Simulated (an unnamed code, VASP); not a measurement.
## Two plane-wave programs on InH2

The input INCAR:

```
SYSTEM = InH2
PREC = Accurate ; ENCUT = 520
EDIFF = 1E-6 ; ISMEAR = 0
SIGMA = 0.1 ; LREAL = .FALSE.
LASPH = .TRUE. ; NELM = 100
ALGO = Normal ; ISIF = 2
LWAVE = .FALSE. ; LCHARG = .FALSE.
GGA = PE ; NBANDS = 14
```

KPOINTS

```
Automatic mesh
0
G
  6 6 4
  0 0 0
```

The input POSCAR:

```
InH2
1.0
    2.9939750500      0.0000000000      0.0000000000
   -1.4969875300      2.5928584500      0.0000000000
    0.0000000000      0.0000000000      4.8213149900
In H
1 2
Direct
    0.0000000000      0.0000000000      0.0000000000
    0.3333333300      0.6666666700      0.2500000000
    0.6666666700      0.3333333300      0.7500000000
```

Input for the unnamed code:

```yaml
crystal:
  lattice:
    - [2.99397505, 0.0, 0.0]
    - [-1.49698753, 2.59285845, 0.0]
    - [0.0, 0.0, 4.82131499]
  atoms:
    - { symbol: In, position: [0.0, 0.0, 0.0] }
    - { symbol: H, position: [0.33333333, 0.66666667, 0.25] }
    - { symbol: H, position: [0.66666667, 0.33333333, 0.75] }
basis:
  ecutwfc: 420
kpoints:
  mp_grid: { grid: [6, 6, 4] }
hamiltonian:
  xc: pbe
scf:
  occupations: { method: gaussian, width: 0.1 }
  lower_state_search: "off"
output:
  forces: true
  stress: true
  eigenvalues: true
```

Change from the starting cell: species swapped into the SnSe2 type (P-3m1, No. 164).

Alike in both runs: task single point; functional PBE; k mesh 6 × 6 × 4; occupations gaussian, width 0.1 eV; no spin polarisation.

|  | VASP | unnamed code |
| --- | --- | --- |
| version | VASP 6.6.1 | unnamed code |
| potentials or method | VASP PAW PBE potentials, release 64 (In_d, H) | scalar-relativistic, plane waves, PAW |
| plane-wave cutoff (eV) | 520 | 420 |
| valence electrons in the cell | 15 | 15 |

```tsv
	VASP	unnamed code	unnamed code less VASP
gap on the k mesh at the Fermi level (eV)	none	none	-
pressure (GPa)	14.8	15.0	+0.18
traceless stress, the component that is largest in VASP (GPa)	-18.48	-18.46	+0.017
rms of the force components (eV/Å)	0.118	0.118	0.0000
```

Atom by atom the forces differ by 0.000 eV/Å (rms over components). A gap of «none» marks a metal or a gap that the smearing closes.

The k mesh is coarse, so the values compare programs but aren't converged.

How long it took:

|  | unnamed code | VASP |
| --- | --- | --- |
| wall time | 1.7 s | not given |
| run on | 1 thread | 1 core |
| processor | Arm Neoverse N1 | Intel Xeon 8259CL |
| launch command | `dft run input.yaml --threads 1 --pin off --max-ram 2560MiB --backend cpu --events-out ev --progress --plain --runs-dir out` | `mpirun -np 1 vasp_std > vasp.out` |

Each run was timed once on a shared host, so it is rough. A time includes anything else that the run computed. The unnamed code was a development build. These times show the scale of the cost.
